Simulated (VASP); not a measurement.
A run of VASP 6.6.1:

File INCAR:

```
SYSTEM = Si16HC16
  ALGO = Normal
  EDIFF = 1E-6
  ENCUT = 520
  GGA = PE
  GGA_COMPAT = .FALSE.
  ISIF = 2
  ISMEAR = -1
  LASPH = .TRUE.
  LCHARG = .TRUE.
  LELF = .TRUE.
  LREAL = Auto
  LVHAR = .TRUE.
  LWAVE = .FALSE.
  NBANDS = 86
  NELECT = 130.0
  NELM = 120
  PREC = Accurate
  SIGMA = 0.01
```

Contents of KPOINTS:

```
Automatic mesh
0
Gamma
  1 1 1
  0.25 0.25 0.25
```

Contents of POSCAR:

```
Si16HC16
1.0
    6.1882622200      0.0000000600      0.0000000000
   -3.0941311600      5.3591922600      0.0000000000
    0.0000000000      0.0000000000     10.1293014700
Si C H
16 16 1
Direct
    0.3398214385      0.1758335835      0.9369451613
    0.1624061237      0.3343871433      0.4381941848
   -0.0030353051      0.0019678339      0.6886285319
   -0.0007486012     -0.0004041654      0.1865149345
    0.3377261295      0.6489966792      0.9310507766
    0.1629655309      0.8345481508      0.4364150887
   -0.0056909405      0.5066362371      0.6863913588
   -0.0001411881      0.4975714381      0.1857705594
    0.8337629599      0.1650062000      0.9366506692
    0.6626463771      0.3345858617      0.4363339380
    0.4978282754      0.0095768108      0.6813137135
    0.4987049039     -0.0036276045      0.1842482431
    0.8392184918      0.6650345382      0.9414519874
    0.6631610114      0.8354740310      0.4373933398
    0.4865269276      0.5047986412      0.6895049003
    0.5060282794      0.4995650165      0.1929075767
    0.3322607078      0.1657975562      0.7462921330
    0.1660344575      0.3330617570      0.2514650203
   -0.0033677331      0.0001039336      0.5011667404
    0.0036467029      0.0018243420      0.0006751700
    0.3297281327      0.6881014529      0.7397066838
    0.1639113558      0.8321177472      0.2492507511
   -0.0048753925      0.5007472899      0.4994780751
    0.0060499421      0.4983068101      0.0001007967
    0.8317243445      0.1712614337      0.7482067764
    0.6664189836      0.3290227099      0.2517419397
    0.4986689271      0.0036718164      0.4965855755
    0.4982564291     -0.0067064267     -0.0011555585
    0.8238322697      0.6671779584      0.7516905309
    0.6664558893      0.8349832853      0.2517895244
    0.4972382332      0.5018347616      0.5004172316
    0.5224869187      0.5044834814      0.0146271686
    0.3168720388      0.4247235163      0.8545330619
```

Potentials or basis: VASP PAW PBE potentials, release 64 (Si, C, H).

The run is started by

```bash
$ cat potpaw_PBE.64/Si/POTCAR potpaw_PBE.64/C/POTCAR potpaw_PBE.64/H/POTCAR > POTCAR
$ mpirun -np 1 vasp_std > vasp.out
```

Hardware: 1 thread of Intel Xeon 8481C, on a shared host.

Estimate the wall time of this run.

It took 4.6 min on 1 thread of Intel Xeon 8481C, on a shared host, peak memory 0.47 GiB. Counts: scf iterations 15, k points 6.
